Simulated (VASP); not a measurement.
# GaSb (I-4m2) in VASP: elastic constants with r2SCAN

Aim: the elastic constants of GaSb with r2SCAN.

All numbers are computed with VASP 6.6.1; they aren't measurements. Logs are shortened: lines on timing, memory, paths and dates and some standing lists are left out, and cuts for length are marked.

### Step 1. The cell of the first run

Symmetry: I-4m2, No. 119, tetragonal system. The conventional cell has a = 5.507 Å, b = 5.507 Å, c = 3.181 Å, α = 90.00°, β = 90.00°, γ = 90.00°. Ga (site symmetry -4m2) has 8 Sb at 2.87 to 3.64 Å and 2 Ga at 3.18 Å within 3.8 Å. Within 3.8 Å of Sb (site symmetry -4m2) lie 8 Ga at 2.87 to 3.64 Å and 2 Sb at 3.18 Å.

### Step 2. Elastic constants, r2SCAN

File INCAR:

```
SYSTEM = GaSb
ALGO = Normal ; EDIFF = 1E-8
ENCUT = 550 ; GGA_COMPAT = .False.
IBRION = 6 ; ISIF = 3
ISMEAR = -1 ; KPAR = 4
LASPH = .True. ; LCHARG = .True.
LMIXTAU = .True. ; LREAL = .False.
LWAVE = .False. ; METAGGA = R2SCAN
NBANDS = 16 ; NELM = 120
NFREE = 2 ; NSW = 1
POTIM = 0.015 ; PREC = Accurate
SIGMA = 0.05
```

File KPOINTS:

```
k-points
0
Gamma
  8 8 8
  0 0 0
```

File POSCAR:

```
GaSb
1.0
   -2.7534340000      2.7534340000      1.5907070000
    2.7534340000     -2.7534340000      1.5907070000
    2.7534340000      2.7534340000     -1.5907070000
Ga Sb
1 1
Direct
    0.7500000000      0.2500000000      0.5000000000
    0.0000000000      0.0000000000      0.0000000000
```

Potentials or basis: VASP PAW PBE potentials, release 64 (Ga_d, Sb).

The run is started by

```
cat potpaw_PBE.64/Ga_d/POTCAR potpaw_PBE.64/Sb/POTCAR > POTCAR
mpirun -np 4 vasp_std > vasp.out
```

OUTCAR:

```text
SYSTEM = GaSb
   EDIFF = 1E-8
   ENCUT = 550
   IBRION = 6
   ISIF = 3
   ISMEAR = -1
   LASPH = .True.
   LREAL = .False.
   METAGGA = R2SCAN
   NELM = 120
   NFREE = 2
   NSW = 1
   POTIM = 0.015
   PREC = Accurate

 ion  position               nearest neighbor table
   1  0.750  0.250  0.500-   2 2.87   2 2.87   2 2.87   2 2.87
   2  0.000  0.000  0.000-   1 2.87   1 2.87   1 2.87   1 2.87

  LATTYP: Found a body centered tetragonal cell.
 ALAT       =     5.5068680000
 C/A-ratio  =     0.5777174975

  Lattice vectors:

 A1 = (  -2.7534340000,   2.7534340000,   1.5907070000)
 A2 = (   2.7534340000,  -2.7534340000,   1.5907070000)
 A3 = (   2.7534340000,   2.7534340000,  -1.5907070000)

Analysis of symmetry for initial positions (statically):
=====================================================================
 Subroutine PRICEL returns:
 Original cell was already a primitive cell.

 Routine SETGRP: Setting up the symmetry group for a
 body centered tetragonal supercell.

 Subroutine GETGRP returns: Found  8 space group operations
 (whereof  8 operations were pure point group operations)
 out of a pool of 16 trial point group operations.

The static configuration has the point symmetry D_2d.

Analysis of symmetry for dynamics (positions and initial velocities):
=====================================================================
 Subroutine PRICEL returns:
 Original cell was already a primitive cell.

 Routine SETGRP: Setting up the symmetry group for a
 body centered tetragonal supercell.

 Subroutine GETGRP returns: Found  8 space group operations
 (whereof  8 operations were pure point group operations)
 out of a pool of 16 trial point group operations.

The dynamic configuration has the point symmetry D_2d.

 Subroutine INISYM returns: Found  8 space group operations
 (whereof  8 operations are pure point group operations),
 and found     1 'primitive' translations

----------------------------------------------------------------------------------------

                                     Primitive cell

  volume of cell :      48.2391

  direct lattice vectors                    reciprocal lattice vectors
    -2.753434000  2.753434000  1.590707000     0.000000000  0.181591424  0.314325643
     2.753434000 -2.753434000  1.590707000     0.181591424  0.000000000  0.314325643
     2.753434000  2.753434000 -1.590707000     0.181591424  0.181591424  0.000000000

  length of vectors
     4.206322187  4.206322187  4.206322187     0.363009717  0.363009717  0.256809054

  position of ions in fractional coordinates (direct lattice)
     0.750000000  0.250000000  0.500000000
     0.000000000  0.000000000  0.000000000

  ion indices of the primitive-cell ions
   primitive index   ion index
                 1           1
                 2           2

----------------------------------------------------------------------------------------

 KPOINTS: k-points

Automatic generation of k-mesh.
 Grid dimensions read from file:
 generate k-points for:    8    8    8

 Generating k-lattice:

  Cartesian coordinates                     Fractional coordinates (reciprocal lattice)
     0.000000000  0.022698928  0.039290705     0.125000000 -0.000000000  0.000000000
     0.022698928  0.000000000  0.039290705    -0.000000000  0.125000000  0.000000000
     0.022698928  0.022698928  0.000000000     0.000000000  0.000000000  0.125000000

  Length of vectors
     0.045376215  0.045376215  0.032101132

  Shift w.r.t. Gamma in fractional coordinates (k-lattice)
     0.000000000  0.000000000  0.000000000

 Subroutine IBZKPT returns following result:
 ===========================================

 Found     59 irreducible k-points:

[... 50 lines left out ...]
   NFREE  =      2    steps in history (QN), initial steepest desc. (CG)
   ISIF   =      3    stress and relaxation
   ISYM   =      2    0-nonsym 1-usesym 2-fastsym
   POTIM  = 0.0150    time-step for ionic-motion
   TEBEG  =    0.0;   TEEND  =   0.0 temperature during run
   PSTRESS=    0.0 pullay stress
   NELECT =      18.0000    total number of electrons
   NUPDOWN=      -1.0000    fix difference up-down
   EMIN   =  10.00;   EMAX   =-10.00  energy-range for DOS
   EFERMI =   0.00;   METHOD = LEGACY
   ISMEAR =    -1;   SIGMA  =   0.05  broadening in eV -4-tet -1-fermi 0-gaus
   EFERMI_NEDOS =   21; number of points for ismear=-14 and -15
   IALGO  =     38    algorithm
   IMIX   =      4    mixing-type and parameters
     AMIX     =   0.40;   BMIX     =  1.00
     AMIX_MAG =   1.60;   BMIX_MAG =  1.00
  volume/ion in A,a.u.               =      24.12       162.77
  Fermi-wavevector in a.u.,A,eV,Ry     =   1.178598  2.227228 18.899772  1.389094
  Thomas-Fermi vector in A             =   2.314924
   LORBIT       =      0    0 simple, 1 ext, 2 COOP (PROOUT), +10 PAW based schemes
   METAGGA = R2SCAN    functional components
   LHFCALC =     F    Hartree Fock is set to
   AEXX    =    0.0000 exact exchange contribution
   IVDW    =     0    specifies the selected vdW correction
   LEPSILON=     F    determine dielectric tensor
   LRPA    =     F    only Hartree local field effects (RPA)
 finite differences with symmetry
 non-spin polarized calculation
  energy-cutoff  :      550.00
  volume of cell :       48.24
 maximum number of plane-waves:      1446
   NGX = 17   NGY = 17   NGZ = 17

--------------------------------------- Ionic step        1  -------------------------------------------

 number of electron      17.9999994 magnetization

 Free energy of the ion-electron system (eV)
  ---------------------------------------------------
  ext. energy  EPLUGINS =         0.00000000
  ---------------------------------------------------
  free energy    TOTEN  =       -37.01185014 eV

  energy without entropy =      -37.00685343  energy(sigma->0) =      -37.00935178

------------------------ aborting loop because EDIFF is reached ----------------------------------------

  FORCE on cell =-STRESS in cart. coord.  units (eV):
  Direction    XX          YY          ZZ          XY          YZ          ZX
  --------------------------------------------------------------------------------------
  -------------------------------------------------------------------------------------
  Total       -0.5791023     -0.5791023     -0.0933760      0.0000000      0.0000000      0.0000000
  in kB      -19.2338541    -19.2338541     -3.1013179      0.0000000      0.0000000      0.0000000
  external PRESSURE =     -13.8563420 kB  Pullay stress =       0.0000000 kB
[... 89 lines left out ...]
  FREE ENERGIE OF THE ION-ELECTRON SYSTEM (eV)
  ---------------------------------------------------
  free  energy   TOTEN  =       -37.0162426154 eV

  energy  without entropy=      -37.0112897379  energy(sigma->0) =      -37.01376618

[... ionic steps 4 to 18 ...]

--------------------------------------- Ionic step       19  -------------------------------------------

 number of electron      17.9999995 magnetization

------------------------ aborting loop because EDIFF is reached ----------------------------------------
[... 67 lines left out ...]
--------------------------------------- Ionic step       21  -------------------------------------------

 number of electron      17.9999994 magnetization

 Free energy of the ion-electron system (eV)
  ---------------------------------------------------
  ext. energy  EPLUGINS =         0.00000000
  ---------------------------------------------------
  free energy    TOTEN  =       -37.01176283 eV

  energy without entropy =      -37.00675045  energy(sigma->0) =      -37.00925664

 E-fermi :   6.4679     XC(G=0): -10.9251

 val. band max:        6.3953703275   @ k =   0.5000   0.5000   0.0000
 cond. band min:       6.5127595953   @ k =  -0.2500   0.5000   0.1250
 fundamental gap:      0.1173892678
 Fermi energy:         6.4679379036

 k-point     1 :       0.0000    0.0000    0.0000
  band No.  band energies     occupation
      1      -9.0525      2.00000
      2      -8.9615      2.00000
      3      -8.9479      2.00000
      4      -8.9338      2.00000
      5      -8.9331      2.00000
      6      -6.0087      2.00000
[... 433 lines left out ...]
      3      -8.9708      2.00000
      4      -8.9251      2.00000
      5      -8.9093      2.00000
      6      -2.0016      2.00000
[... 8 lines left out ...]
     15      15.9106      0.00000
     16      16.1926      0.00000

 [... further k-points ...]

------------------------ aborting loop because EDIFF is reached ----------------------------------------

  FORCE on cell =-STRESS in cart. coord.  units (eV):
  Direction    XX          YY          ZZ          XY          YZ          ZX
  --------------------------------------------------------------------------------------
  -------------------------------------------------------------------------------------
  Total       -0.5309697     -0.6264978     -0.0941856      0.0000000      0.0000000      0.0000000
  in kB      -17.6352176    -20.8080128     -3.1282085      0.0000000      0.0000000      0.0000000
  external PRESSURE =     -13.8571463 kB  Pullay stress =       0.0000000 kB
[... 17 lines left out ...]
  FREE ENERGIE OF THE ION-ELECTRON SYSTEM (eV)
  ---------------------------------------------------
  free  energy   TOTEN  =       -37.0117628341 eV

  energy  without entropy=      -37.0067504485  energy(sigma->0) =      -37.00925664

 INTERNAL STRAIN TENSORS FROM STRAINED CELLS
 ============================================

 INTERNAL STRAIN TENSOR FOR ION    1 for displacements in x,y,z  (eV/Angst):
          X           Y           Z          XY          YZ          ZX
  --------------------------------------------------------------------------------
  x    -0.00000    -0.00000    -0.00000    -0.00000     0.00000     1.69295
  y    -0.00000     0.00000     0.00000    -0.00000    -1.68931     0.00000
  z     3.06621    -3.06620    -0.00000     0.00000     0.00001    -0.00001

 INTERNAL STRAIN TENSORS FROM DISPLACED ATOMS
 ============================================

 INTERNAL STRAIN TENSOR FOR ION    1 for displacements in x,y,z  (eV/Angst):
          X           Y           Z          XY          YZ          ZX
  --------------------------------------------------------------------------------
  x     0.00000     0.00000     0.00000     0.00000     0.00000     1.70556
  y     0.00000     0.00000     0.00000     0.00000    -1.70556     0.00000
  z     3.11590    -3.11590     0.00000     0.00000     0.00000     0.00000

 INTERNAL STRAIN TENSOR FOR ION    2 for displacements in x,y,z  (eV/Angst):
          X           Y           Z          XY          YZ          ZX
  --------------------------------------------------------------------------------
  x     0.00000     0.00000     0.00000     0.00000     0.00000    -1.76885
  y     0.00000     0.00000     0.00000     0.00000     1.76886     0.00000
  z    -3.18318     3.18318     0.00000     0.00000     0.00000     0.00000

 Eigenvectors and eigenvalues of the dynamical matrix
 ----------------------------------------------------

   1 f  =    3.975154 THz    24.976630 2PiTHz  132.596867 cm-1    16.439909 meV
             X         Y         Z           dx          dy          dz
      0.000000  2.753434  0.795354     0.802484    0.000000    0.000000
      0.000000  0.000000  0.000000    -0.596674    0.000000    0.000000
[... 21 lines left out ...]
   6 f/i=    0.033625 THz     0.211271 2PiTHz    1.121606 cm-1     0.139061 meV
             X         Y         Z           dx          dy          dz
      0.000000  2.753434  0.795354    -0.091561    0.589607    0.000000
      0.000000  0.000000  0.000000    -0.123143    0.792979    0.000000

--------------------------------------------------------------------------------------------------------

 ELASTIC MODULI CONTR FROM IONIC RELAXATION (kBar)
 Direction    XX          YY          ZZ          XY          YZ          ZX
 --------------------------------------------------------------------------------
 XX        -432.5426    432.5426      0.0000      0.0000      0.0000      0.0000
 YY         432.5426   -432.5426      0.0000      0.0000      0.0000      0.0000
 ZZ           0.0000      0.0000      0.0000      0.0000      0.0000      0.0000
 XY           0.0000      0.0000      0.0000      0.0000      0.0000      0.0000
 YZ           0.0000      0.0000      0.0000      0.0000    -35.1217      0.0000
 ZX           0.0000      0.0000      0.0000      0.0000      0.0000    -35.1214
 --------------------------------------------------------------------------------

 TOTAL ELASTIC MODULI (kBar)
 Direction    XX          YY          ZZ          XY          YZ          ZX
 --------------------------------------------------------------------------------
 XX         821.3566    733.1343    190.8463      0.0000      0.0000     -0.0000
 YY         733.1343    821.3566    190.8463      0.0000      0.0000      0.0000
 ZZ         190.8463    190.8463    907.1389      0.0000     -0.0000     -0.0000
 XY           0.0000      0.0000      0.0000    544.4128      0.0000      0.0000
 YZ           0.0000      0.0000     -0.0000      0.0000    320.5436      0.0000
 ZX          -0.0000      0.0000     -0.0000      0.0000      0.0000    320.5427
 --------------------------------------------------------------------------------
```

Wall time 25 min (4 MPI ranks of Intel Xeon Platinum 8488C (Sapphire Rapids), shared host); peak memory 0.43 GiB.

Results:

* Voigt bulk modulus: 52 GPa
* Highest phonon frequency at Γ, LO-TO splitting left out: 133 cm⁻¹

Phonon frequencies in cm⁻¹ (negative: imaginary):
| q point | frequencies |
| --- | --- |
| (0.000, 0.000, 0.000) | -1 -1 -1 68 133 133 |

Elastic tensor in Voigt notation (GPa, in the Cartesian axes of the cell as first typed):
```
80 71 18  0  0  0
71 80 18  0  0  0
18 18 90  0  0  0
 0  0  0 32  0  0
 0  0  0  0 32  0
 0  0  0  0  0 54
```

Clamped-ion elastic tensor (GPa):
```
123  28  18   0   0   0
 28 123  18   0   0   0
 18  18  90   0   0   0
  0   0   0  36   0   0
  0   0   0   0  36   0
  0   0   0   0   0  54
```

On the elastic constants: the pressures along x, y and z are −1.9, −1.9 and −0.31 GPa, from OUTCAR's first "in kB" line. VASP's IBRION = 6 tables leave the pressure out of the nine constants of the upper-left block (C11, C12, …, C33). This is a convention, and it matters only for a stressed cell: the moduli and the test of stability need the slopes of stress against strain, which include it. So each of those nine had the mean of the pressures along its two axes added, and the others, such as C44, are unchanged. For a stress that isn't hydrostatic this is approximate, and the constants may still be off by about 1.6 GPa. That makes C11 80 GPa in place of 82, and the Voigt bulk modulus 52 GPa in place of 53. The table in the OUTCAR excerpt is as VASP printed it.

Caveat: the cell is under stress, which shifts elastic constants; the PAW data sets were made with another functional, which shifts forces and pressure a little; spin-orbit coupling is left out, which moves the levels of the heavy elements.
